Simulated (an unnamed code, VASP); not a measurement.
## One calculation of WS2, two programs

```
W S
1.0
     3.18000    0.00000    0.00000
    -1.59000    2.75396    0.00000
     0.00000    0.00000   12.50000
W S
2 4
Direct
  0.66667 0.33333 0.75000
  0.33333 0.66667 0.25000
  0.66667 0.33333 0.37500
  0.33333 0.66667 0.87500
  0.66667 0.33333 0.12500
  0.33333 0.66667 0.62500
```

Alike in both runs: functional PBE; k mesh 10 × 10 × 3; occupations fermi-dirac, width 0.05 eV; no spin polarisation; Hubbard terms W d U = 4.0 eV.

|  | VASP | unnamed code |
| --- | --- | --- |
| version | VASP 6.6.1 | unnamed code |
| potentials or method | VASP PAW PBE potentials, release 64 (W_sv, S) | unnamed-code PAW |
| plane-wave cutoff (eV) | 520 | 420 |
| valence electrons in the cell | 52 | 52 |
| task | single point | band structure |

The unnamed code gave:

| Item | Value |
| --- | --- |
| gap on the k mesh at the Fermi level (eV) | 1.24 |
| least direct gap on the mesh (eV) | 1.90 |
| pressure (GPa) | 2.6 |
| traceless stress, the component that is largest in VASP (GPa) | 1.07 |
| rms of the force components (eV/Å) | 0.071 |

Problem. What did VASP give for the same quantities?

Solution. gap on the k mesh at the Fermi level (eV): 1.15; least direct gap on the mesh (eV): 2.03; pressure (GPa): 5.5; traceless stress, the component that is largest in VASP (GPa): 1.44; rms of the force components (eV/Å): 0.240.

The programs project onto different local orbitals, so the same U acts differently, and such runs can settle in different states. Atom by atom the forces differ by 0.169 eV/Å (rms over components).

Spin-orbit coupling is off throughout. Noted on the unnamed code's run: the k mesh misses the band edges, so the gap on the mesh is wider than the one along the path.

Cost of the runs:

- unnamed code: 16 s of wall time on 2 threads of an Arm Neoverse V2, started by `dft run input.yaml --threads 2 --pin off --max-ram 5632MiB --backend cpu --events-out ev --progress --plain --runs-dir out`.

Each run was timed once on a host shared with other jobs, which can slow it. A time includes anything else that the run computed. The unnamed code was a development build. These times show the scale of the cost.
